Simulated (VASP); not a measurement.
## Pd: single point with PBE

System: Pd, a sheet with vacuum.

```xyz
2
Lattice="4.7044 -2.7161 0.0000 0.0000 5.4321 0.0000 0.0000 0.0000 14.0000" Properties=species:S:1:pos:R:3 pbc="T T T"
Pd    3.1362    0.0000    7.0000
Pd    1.5681    2.7161    7.0000
```

```
Program             : VASP 6.6.1
Task                : single point
Functional          : PBE
Potentials or basis : VASP PAW PBE potentials, release 64 (Pd)
Cutoff              : 400 eV
k mesh              : 6 × 6 × 1
Occupations         : gaussian, width 0.1 eV
Spin                : no spin polarisation
```

| Quantity | Value |
| --- | --- |
| Band gap on the k mesh | zero (bands 10 and 11 overlap by 0.23 eV) |

Levels at points of the mesh, in eV from the Fermi level:
```
           k point  band 8  band 9  band 10  band 11  band 12  band 13
(0.00, 0.00, 0.00)   -0.29   -0.17    -0.17    -0.11     3.14     4.96
(0.50, 0.00, 0.00)   -0.21   -0.13    -0.09     0.91     1.36     4.46
```

Run time: 38 s on 1 thread of Intel(R) Xeon(R) Platinum 8375C CPU @ 2.90GHz (Ice Lake) (shared host), peak memory 0.34 GiB.
